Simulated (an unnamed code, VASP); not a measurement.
# One calculation of Ga2GeO2, two programs

```
CELL_PARAMETERS angstrom
5.59712 0.00000 0.00000
0.00000 5.59712 0.00000
0.00000 0.00000 4.59031
ATOMIC_POSITIONS crystal
Ga 0.50000 0.23213 0.00000
Ga 0.50000 0.76787 0.00000
Ga 0.76787 0.50000 0.50000
Ga 0.23213 0.50000 0.50000
Ge 0.00000 0.00000 0.75000
Ge 0.00000 0.00000 0.25000
O 0.26843 0.50000 0.00000
O 0.73157 0.50000 0.00000
O 0.50000 0.26843 0.50000
O 0.50000 0.73157 0.50000
```

Change from the starting cell: species swapped into the EuB2C2 type (P4_2/mmc, No. 131).

Alike in both runs: task relaxation of cell and atoms; functional PBE; k mesh 4 × 4 × 4; occupations gaussian, width 0.1 eV; no spin polarisation.

```csv
,VASP,unnamed code
version,VASP 6.6.1,unnamed code
potentials or method,"VASP PAW PBE potentials, release 64 (Ga_d, Ge_d, O)","scalar-relativistic, plane waves, PAW"
plane-wave cutoff (eV),600,420
valence electrons in the cell,104,104
```

VASP gave:

- gap on the k mesh at the Fermi level, each at its own relaxed structure (eV): none
- relaxed volume (Å³/atom): 14.27
- relaxed length of the cell vector where the two differ most in proportion (Å): 4.428

Question: What did the unnamed code give for the same quantities?

Answer: gap on the k mesh at the Fermi level, each at its own relaxed structure (eV): none; relaxed volume (Å³/atom): 14.31; relaxed length of the cell vector where the two differ most in proportion (Å): 4.440.

A gap of «none» marks a metal or a gap that the smearing closes.

Cost of the runs:

|  | VASP | unnamed code |
| --- | --- | --- |
| wall time | not given | 158 s |
| run on | 1 core | 1 thread |
| processor | Intel Xeon 8259CL | Intel Xeon at 2.5 GHz (Skylake/Cascade Lake) |
| launch command | `mpirun -np 1 vasp_std > vasp.out` | `dft run input.yaml --threads 1 --pin off --max-ram 2560MiB --backend cpu --events-out ev --progress --plain --runs-dir out` |

Each run was timed once on a shared host, so it is rough. The unnamed code's time covers its whole relaxation, of 7 steps. The unnamed code was a development build.
